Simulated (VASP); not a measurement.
# HfS2 in VASP: single point with PBE

Aim: the single point of HfS2 with PBE.

Everything below comes from runs of VASP 6.6.1. Logs are shortened: lines on timing, memory, paths and dates and some standing lists are left out, and cuts for length are marked.

### Step 1. The cell of the first run

The cell holds a slab with vacuum, 3 atoms: a = 3.643 Å, b = 3.643 Å, c = 24.040 Å, α = 90.00°, β = 90.00°, γ = 120.00°.

### Step 2. Single point, PBE

Contents of INCAR:

```
SYSTEM = HfS2
PREC     = Accurate       ! precision mode
ENCUT    = 400            ! plane-wave cutoff, eV
EDIFF    = 1E-6           ! SCF threshold, eV
ISMEAR   = 0              ! smearing method
SIGMA    = 0.04           ! smearing width, eV
LREAL    = .False.        ! projectors in reciprocal space
LASPH    = .True.         ! aspherical terms in the spheres
NELM     = 120            ! most SCF steps
ALGO     = Normal         ! electronic algorithm
ISIF     = 2              ! what is computed and relaxed
LWAVE    = .False.        ! write WAVECAR
LCHARG   = .True.         ! write CHGCAR
LDIPOL   = .True.       
IDIPOL   = 3            
DIPOL    = 0.5 0.5 0.625
GGA      = PE             ! functional
LELF     = .True.         ! ELF
LVHAR    = .True.       
LVACPOTAV= .True.       
NBANDS   = 18             ! bands
GGA_COMPAT= .False.      
NELMDL   = -8
```

Contents of KPOINTS:

```
regular mesh
0
Gamma
  12 12 1
  0 0 0
```

Contents of POSCAR:

```
HfS2
1.0
    3.6429136821      0.0000000000      0.0000000000
   -1.8214568411      3.1548557925      0.0000000000
    0.0000000000      0.0000000000     24.0400000000
S Hf
2 1
Direct
    0.0000000000      0.0000000000      0.5647930928
    0.3333333333      0.6666666667      0.6847847205
    0.6666666667      0.3333333333      0.6247938463
```

Potentials or basis: VASP PAW PBE potentials, release 64 (S, Hf_pv).

Run with:

```console
$ cat potpaw_PBE.64/S/POTCAR potpaw_PBE.64/Hf_pv/POTCAR > POTCAR
$ mpirun -np 1 vasp_std > vasp.out
```

OUTCAR:

```text
SYSTEM = HfS2
   PREC = Accurate
   ENCUT = 400
   EDIFF = 1E-6
   ISMEAR = 0
   LREAL = .False.
   LASPH = .True.
   NELM = 120
   ISIF = 2
   GGA = PE
   NELMDL = -8

 ion  position               nearest neighbor table
   1  0.000  0.000  0.565-   3 2.55   3 2.55   3 2.55
   2  0.333  0.667  0.685-   3 2.55   3 2.55   3 2.55
   3  0.667  0.333  0.625-   2 2.55   2 2.55   2 2.55   1 2.55   1 2.55   1 2.55

  LATTYP: Found a hexagonal cell.
 ALAT       =     3.6429136821
 C/A-ratio  =     6.5991132642

  Lattice vectors:

 A1 = (   3.6429136821,   0.0000000000,   0.0000000000)
 A2 = (  -1.8214568411,   3.1548557925,   0.0000000000)
 A3 = (   0.0000000000,   0.0000000000,  24.0400000000)

Analysis of symmetry for initial positions (statically):
=====================================================================
 Subroutine PRICEL returns:
 Original cell was already a primitive cell.

 Routine SETGRP: Setting up the symmetry group for a
 hexagonal supercell.

 Subroutine GETGRP returns: Found 12 space group operations
 (whereof  6 operations were pure point group operations)
 out of a pool of 24 trial point group operations.

The static configuration has the point symmetry C_3v.
 The point group associated with its full space group is D_3d.

Analysis of symmetry for dynamics (positions and initial velocities):
=====================================================================
 Subroutine PRICEL returns:
 Original cell was already a primitive cell.

 Routine SETGRP: Setting up the symmetry group for a
 hexagonal supercell.

 Subroutine GETGRP returns: Found 12 space group operations
 (whereof  6 operations were pure point group operations)
 out of a pool of 24 trial point group operations.

The dynamic configuration has the point symmetry C_3v.
 The point group associated with its full space group is D_3d.

 Subroutine INISYM returns: Found 12 space group operations
 (whereof  6 operations are pure point group operations),
 and found     1 'primitive' translations

----------------------------------------------------------------------------------------

                                     Primitive cell

  volume of cell :     276.2885

  direct lattice vectors                    reciprocal lattice vectors
     3.642913682  0.000000000  0.000000000     0.274505543  0.158485849  0.000000000
    -1.821456841  3.154855792  0.000000000     0.000000000  0.316971699  0.000000000
     0.000000000  0.000000000 24.040000000     0.000000000  0.000000000  0.041597338

  length of vectors
     3.642913682  3.642913682 24.040000000     0.316971699  0.316971699  0.041597338

  position of ions in fractional coordinates (direct lattice)
     0.000000000  0.000000000  0.564793093
     0.333333333  0.666666667  0.684784720
     0.666666667  0.333333333  0.624793846

  ion indices of the primitive-cell ions
   primitive index   ion index
                 1           1
                 2           2
                 3           3

----------------------------------------------------------------------------------------

 KPOINTS: regular mesh

Automatic generation of k-mesh.
 Grid dimensions read from file:
 generate k-points for:   12   12    1

 Generating k-lattice:

  Cartesian coordinates                     Fractional coordinates (reciprocal lattice)
     0.022875462  0.013207154  0.000000000     0.083333333 -0.000000000  0.000000000
     0.000000000  0.026414308  0.000000000     0.000000000  0.083333333  0.000000000
     0.000000000  0.000000000  0.041597338     0.000000000  0.000000000  1.000000000

  Length of vectors
     0.026414308  0.026414308  0.041597338

  Shift w.r.t. Gamma in fractional coordinates (k-lattice)
     0.000000000  0.000000000  0.000000000

 Subroutine IBZKPT returns following result:
 ===========================================

 Found     19 irreducible k-points:

 Following reciprocal coordinates:
            Coordinates               Weight
  0.000000  0.000000  0.000000      1.000000
  0.083333  0.000000  0.000000      6.000000
  0.166667  0.000000  0.000000      6.000000
  0.250000  0.000000  0.000000      6.000000
  0.333333 -0.000000  0.000000      6.000000
  0.416667  0.000000  0.000000      6.000000
[... 11 lines left out ...]
  0.333333  0.250000  0.000000     12.000000
  0.333333  0.333333  0.000000      2.000000
   k-points           NKPTS =     19   k-points in BZ     NKDIM =     19   number of bands    NBANDS=     18
   number of dos      NEDOS =    301   number of ions     NIONS =      3
   total plane-waves  NPLWV =  92160
   dimension x,y,z NGX =    24 NGY =   24 NGZ =  160
   dimension x,y,z NGXF=    48 NGYF=   48 NGZF=  320
   ions per type =               2   1
   NGX,Y,Z   is equivalent  to a cutoff of  10.95, 10.95, 11.06 a.u.
   NGXF,Y,Z  is equivalent  to a cutoff of  21.91, 21.91, 22.13 a.u.
 SYSTEM =  HfS2
   PREC   = accura    normal or accurate (medium, high low for compatibility)
   ISTART =      0    job   : 0-new  1-cont  2-samecut
   ICHARG =      2    charge: 1-file 2-atom 10-const
   ISPIN  =      1    spin polarized calculation?
   LNONCOLLINEAR =      F non collinear calculations
   LSORBIT =      F    spin-orbit coupling
   LASPH  =      T    aspherical Exc in radial PAW
   ENCUT  =  400.0 eV  29.40 Ry    5.42 a.u.   5.94  5.94 39.20*2*pi/ulx,y,z
   NELM   =    120;   NELMIN=  2; NELMDL= -8     # of ELM steps
   EDIFF  = 0.1E-05   stopping-criterion for ELM
   LREAL  =      F    real-space projection
   EDIFFG = 0.1E-04   stopping-criterion for IOM
   NSW    =      0    number of steps for IOM
   IBRION =     -1    ionic relax: 0-MD 1-quasi-New 2-CG
   NFREE  =      0    steps in history (QN), initial steepest desc. (CG)
   ISIF   =      2    stress and relaxation
   ISYM   =      2    0-nonsym 1-usesym 2-fastsym
   POTIM  = 0.5000    time-step for ionic-motion
   TEBEG  =    0.0;   TEEND  =   0.0 temperature during run
   PSTRESS=    0.0 pullay stress
   NELECT =      22.0000    total number of electrons
   NUPDOWN=      -1.0000    fix difference up-down
   EMIN   =  10.00;   EMAX   =-10.00  energy-range for DOS
   EFERMI =   0.00;   METHOD = LEGACY
   ISMEAR =     0;   SIGMA  =   0.04  broadening in eV -4-tet -1-fermi 0-gaus
   EFERMI_NEDOS =   21; number of points for ismear=-14 and -15
   IALGO  =     38    algorithm
   IMIX   =      4    mixing-type and parameters
     AMIX     =   0.40;   BMIX     =  1.00
     AMIX_MAG =   1.60;   BMIX_MAG =  1.00
  volume/ion in A,a.u.               =      92.10       621.50
  Fermi-wavevector in a.u.,A,eV,Ry     =   0.704306  1.330946  6.749130  0.496047
  Thomas-Fermi vector in A             =   1.789512
   LORBIT       =      0    0 simple, 1 ext, 2 COOP (PROOUT), +10 PAW based schemes
   GGA     = PE    functional components
   LHFCALC =     F    Hartree Fock is set to
   AEXX    =    0.0000 exact exchange contribution
   IVDW    =     0    specifies the selected vdW correction
   LEPSILON=     F    determine dielectric tensor
   LRPA    =     F    only Hartree local field effects (RPA)
 non-spin polarized calculation
 Gauss-broadening in eV      SIGMA  =   0.04
  energy-cutoff  :      400.00
  volume of cell :      276.29
 maximum number of plane-waves:      5070
 NGX is ok and might be reduce to    24
   NGX = 11   NGY = 11   NGZ = 79

 number of electron      22.0000000 magnetization

 dipolmoment           0.000000      0.000000      0.001620 electrons x Angstroem

 Free energy of the ion-electron system (eV)
  ---------------------------------------------------
  ext. energy  EPLUGINS =         0.00000000
  ---------------------------------------------------
  free energy    TOTEN  =       -22.92269836 eV

  energy without entropy =      -22.92269836  energy(sigma->0) =      -22.92269836

 E-fermi :  -3.8886     XC(G=0):  -2.7536

 val. band max:       -4.0833818000   @ k =   0.0000   0.0000   0.0000
 cond. band min:      -2.7682985610   @ k =   0.5000   0.0000   0.0000
 fundamental gap:      1.3150832390
 Fermi energy:        -3.8885542622

 k-point     1 :       0.0000    0.0000    0.0000
  band No.  band energies     occupation
      1     -34.7383      2.00000
      2     -34.6274      2.00000
      3     -34.6274      2.00000
      4     -16.8611      2.00000
      5     -15.4677      2.00000
      6      -8.0939      2.00000
[... 10 lines left out ...]
     17       1.6762      0.00000
     18       1.9182      0.00000

 k-point     2 :       0.0833    0.0000    0.0000
  band No.  band energies     occupation
      1     -34.7359      2.00000
      2     -34.6400      2.00000
      3     -34.6302      2.00000
      4     -16.7819      2.00000
      5     -15.4736      2.00000
      6      -8.0070      2.00000
[... 10 lines left out ...]
     17       1.6296      0.00000
     18       2.0868      0.00000

 k-point     3 :       0.1667    0.0000    0.0000
  band No.  band energies     occupation
      1     -34.7294      2.00000
      2     -34.6740      2.00000
      3     -34.6379      2.00000
      4     -16.5592      2.00000
      5     -15.4888      2.00000
      6      -7.7755      2.00000
[... 10 lines left out ...]
     17       2.0728      0.00000
     18       2.4870      0.00000

 k-point     4 :       0.2500    0.0000    0.0000
  band No.  band energies     occupation
      1     -34.7234      2.00000
      2     -34.7172      2.00000
      3     -34.6484      2.00000
      4     -16.2410      2.00000
      5     -15.5022      2.00000
      6      -7.6416      2.00000
[... 270 lines left out ...]
      4     -15.5377      2.00000
      5     -15.5026      2.00000
      6      -8.0034      2.00000
[... 10 lines left out ...]
     17       3.8136      0.00000
     18       3.9936      0.00000

 k-point    18 :       0.3333    0.2500    0.0000
  band No.  band energies     occupation
      1     -34.7774      2.00000
      2     -34.7243      2.00000
      3     -34.6990      2.00000
      4     -15.5087      2.00000
      5     -15.3859      2.00000
      6      -8.0828      2.00000
[... 10 lines left out ...]
     17       3.7970      0.00000
     18       4.2291      0.00000

 k-point    19 :       0.3333    0.3333    0.0000
  band No.  band energies     occupation
      1     -34.7546      2.00000
      2     -34.7546      2.00000
      3     -34.6979      2.00000
      4     -15.4264      2.00000
      5     -15.4166      2.00000
      6      -7.7769      2.00000
[... 10 lines left out ...]
     17       3.9040      0.00000
     18       5.0654      0.00000

------------------------ aborting loop because EDIFF is reached ----------------------------------------

 vacuum level on the upper side and lower side of the slab       (xc-potential included)        -0.124        -0.140

  FORCE on cell =-STRESS in cart. coord.  units (eV):
  Direction    XX          YY          ZZ          XY          YZ          ZX
  --------------------------------------------------------------------------------------
  -------------------------------------------------------------------------------------
  Total        0.0587616      0.0587616      0.0683528     -0.0000000      0.0000000      0.0000000
  in kB        0.3407542      0.3407542      0.3963732     -0.0000000      0.0000000      0.0000000
  external PRESSURE =       0.3592938 kB  Pullay stress =       0.0000000 kB

 VOLUME and BASIS-vectors are now :
 -----------------------------------------------------------------------------
  energy-cutoff  :      400.00
  volume of cell :      276.29
      direct lattice vectors                 reciprocal lattice vectors
     3.642913682  0.000000000  0.000000000     0.274505543  0.158485849  0.000000000
    -1.821456841  3.154855792  0.000000000     0.000000000  0.316971699  0.000000000
     0.000000000  0.000000000 24.040000000     0.000000000  0.000000000  0.041597338

 POSITION                                       TOTAL-FORCE (eV/Angst)
 -----------------------------------------------------------------------------------
      0.00000      0.00000     13.57763        -0.000000      0.000000     -0.031876
     -0.00000      2.10324     16.46222         0.000000     -0.000000      0.031876
      1.82146      1.05162     15.02004        -0.000000      0.000000      0.000000
 -----------------------------------------------------------------------------------
    total drift:                                0.000000     -0.000000      0.220921

  FREE ENERGIE OF THE ION-ELECTRON SYSTEM (eV)
  ---------------------------------------------------
  free  energy   TOTEN  =       -22.9226983586 eV

  energy  without entropy=      -22.9226983586  energy(sigma->0) =      -22.92269836

 vacuum level on the upper side and lower side of the slab         2.329         2.303
```

Run time: 1.7 min. Hardware: 1 thread of Intel Xeon 8481C, shared host; peak memory 0.29 GiB.

Results:

```
Free energy                            : -22.9227 eV
Largest force                          : 0.032 eV/Å
Band gap on the k mesh                 : 1.32 eV (least direct gap 2.09 eV)
Ionisation potential of the upper face : 6.41 eV
```

Forces in eV/Å, atoms in the order of the input:
```
S    0.000  0.000 -0.032
S    0.000  0.000  0.032
Hf   0.000  0.000  0.000
```

Caveat: spin-orbit coupling is left out, which moves the levels of the heavy elements.
